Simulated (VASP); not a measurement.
Set up this calculation in VASP 6.6.1, as the native input.

```
Task                   : relaxation of cell and atoms
Functional             : PBE
Potentials or basis    : VASP PAW PBE potentials, release 64 (Ge_d, Sb, Te)
Cutoff                 : 500 eV
k mesh                 : 10 × 10 × 2
Occupations            : gaussian, width 0.03 eV
Spin                   : no spin polarisation
Dipole correction      : no
Further INCAR settings : ALGO = Normal; EDIFF = 1e-07; IBRION = 2; EDIFFG = -0.003; NSW = 80; ISIF = 3
```

The structure of GeSb4Te7 lies in POSCAR:

```
GeSb4Te7
1.0
    4.2893002584      0.0000000000      0.0000000000
   -2.1446501292      3.7146429882      0.0000000000
    0.0000000000      0.0000000000     24.6377784500
Ge Sb Te
1 4 7
Direct
    0.0000000000      0.0000000000      0.5000000000
    0.6666666700      0.3333333300      0.9188986200
    0.3333333300      0.6666666700      0.3497515000
    0.3333333300      0.6666666700      0.0811013800
    0.6666666700      0.3333333300      0.6502485000
    0.3333333300      0.6666666700      0.8497318700
    0.6666666700      0.3333333300      0.1502681300
    0.0000000000      0.0000000000      0.7189782900
    0.6666666700      0.3333333300      0.4313943000
    0.3333333300      0.6666666700      0.5686057000
    0.0000000000      0.0000000000      0.0000000000
    0.0000000000      0.0000000000      0.2810217100
```

The input as run:

INCAR

```
  PREC = Accurate
  ENCUT = 500
  EDIFF = 1E-7
  ISMEAR = 0
  SIGMA = 0.03
  LREAL = F
  LASPH = T
  NELM = 120
  ALGO = Normal
  ISIF = 3
  LWAVE = F
  LCHARG = F
  GGA = PE
  IBRION = 2
  NSW = 80
  EDIFFG = -0.003
  GGA_COMPAT = F
  NELMIN = 4
  KPAR = 4
```

KPOINTS

```
Automatic mesh
0
Gamma
  10 10 2
```

Potentials or basis: VASP PAW PBE potentials, release 64 (Ge_d, Sb, Te).

Run with:

```console
$ cat potpaw_PBE.64/Ge_d/POTCAR potpaw_PBE.64/Sb/POTCAR potpaw_PBE.64/Te/POTCAR > POTCAR
$ mpirun -np 4 vasp_std > vasp.out
```

It gave:

```
Relaxed volume                        : 33.02 Å³/atom
Relaxed cell                          : a = 4.320 Å, b = 4.320 Å, c = 24.518 Å, α = 90.00°, β = 90.00°, γ = 120.00°
Space group after relaxing (to 0.1 Å) : P-3m1 (No. 164)
Energy gained by relaxing             : 1.4 meV/atom
Ionic steps                           : 49
Pressure after relaxing               : 0.0 GPa
Band gap on the k mesh                : 0.34 eV
```

Caveat: spin-orbit coupling is left out, which moves the levels of the heavy elements; this functional lacks dispersion, which binds layers or chains, so the pressure and a relaxed spacing across them are unreliable.

It took 70 min on 4 MPI ranks on Intel(R) Xeon(R) Platinum 8259CL CPU @ 2.50GHz (Skylake/Cascade Lake), on a shared host, peak memory 0.77 GiB a rank.
